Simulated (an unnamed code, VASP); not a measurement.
# One calculation of SiW3, two programs

```xyz
4
Lattice="-2.6038 2.5517 2.5517 2.6038 -2.6558 2.6558 2.6038 2.6558 -2.6558" Properties=species:S:1:pos:R:3 pbc="T T T"
Si    0.0000    0.0000    0.0000
W     0.0000   -0.0521    2.6038
W     0.0000    2.6038   -0.0521
W     2.6038    0.0000    0.0000
```

Change from the starting cell: strain -0.0400 x Voigt [0, 0, 0, 1, 0, 0], atoms carried along.

Alike in both runs: task single point; functional PBE; k mesh 14 × 14 × 14; occupations gaussian, width 0.15 eV; no spin polarisation.

```csv
,VASP,unnamed code
version,VASP 6.6.1,unnamed code
potentials or method,"VASP PAW PBE potentials, release 64 (Si, W_sv)","scalar-relativistic, plane waves, PAW"
plane-wave cutoff (eV),520,420
valence electrons in the cell,46,46
```

```tsv
	VASP	unnamed code	unnamed code less VASP
gap on the k mesh at the Fermi level (eV)	none	none	-
pressure (GPa)	0.3	-0.1	-0.35
traceless stress, the component that is largest in VASP (GPa)	-3.66	-3.66	0.000
```

A gap of «none» marks a metal or a gap that the smearing closes.

Neither program's run includes spin-orbit coupling.

How long it took:

- unnamed code: 33 s of wall time on 1 thread of an Intel Xeon Platinum 8259CL (Skylake/Cascade Lake), started by `dft run input.yaml --threads 1 --pin off --max-ram 2560MiB --backend cpu --events-out ev --progress --plain --runs-dir out`.

Each time is that of a single run on a shared host, so it is rough. A run may also have computed things that aren't shown. The unnamed code was a development build. These times show the scale of the cost.
